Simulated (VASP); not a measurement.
Write the native input for VASP 6.6.1 that does the following.

```
Task                   : single point
Functional             : r2SCAN
Potentials or basis    : VASP PAW PBE potentials, release 64 (K_sv)
Cutoff                 : 550 eV
k mesh                 : 6 × 6 × 8
Occupations            : fermi-dirac, width 0.1 eV
Spin                   : no spin polarisation
Dipole correction      : no
Further INCAR settings : ALGO = Normal; EDIFF = 1e-06; NBANDS = 20
```

Crystal: K.

```
K
1.0
     7.44120    0.00000    0.00000
    -3.72060    6.44427    0.00000
     0.00000    0.00000    4.42278
K
3
Direct
  0.00000 0.00000 0.00000
  0.33333 0.66667 0.50000
  0.66667 0.33333 0.50000
```

This isn't the form of K at room conditions, which is bcc.

These files were run (other wordings do the same):

POSCAR

```
K
1.0
    7.4411983015      0.0000000000      0.0000000000
   -3.7205991508      6.4442667637      0.0000000000
    0.0000000000      0.0000000000      4.4227766197
K
3
Direct
    1.0000000000      1.0000000000      1.0000000000
    0.3333333333      0.6666666667      0.5000000000
    0.6666666667      0.3333333333      0.5000000000
```

INCAR.step1

```
PREC = Accurate
ENCUT = 550
ISMEAR = -1
SIGMA = 0.1
LREAL = False
LASPH = True
NELM = 120
NBANDS = 20
GGA = PE
ALGO = Normal
EDIFF = 1E-5
LWAVE = True
LCHARG = False
GGA_COMPAT = False
```

INCAR.step2

```
PREC = Accurate
ENCUT = 550
EDIFF = 1E-6
ISMEAR = -1
SIGMA = 0.1
LREAL = False
LASPH = True
NELM = 120
ALGO = Normal
ISIF = 2
LWAVE = False
LCHARG = False
METAGGA = R2SCAN
LMIXTAU = True
NBANDS = 20
ISTART = 1
GGA_COMPAT = False
```

KPOINTS

```
Automatic mesh
0
Gamma
  6 6 8
```

Potentials or basis: VASP PAW PBE potentials, release 64 (K_sv).

Command:

```sh
$ cat potpaw_PBE.64/K_sv/POTCAR > POTCAR
$ cp INCAR.step1 INCAR
$ mpirun -np 1 vasp_std > vasp.out
$ cp INCAR.step2 INCAR
$ mpirun -np 1 vasp_std > vasp.out
```

It gave:

```yaml
Pressure: 0.3 GPa
Band_gap_on_the_k_mesh: zero (an odd number of electrons rules out a gap without spin polarisation)
```

Caveat: the PAW data sets were made with another functional, which shifts forces and pressure a little.

It took 20 min on 1 thread of Oxide Virtual Turin-like Processor, on a shared host, peak memory 0.4 GiB.
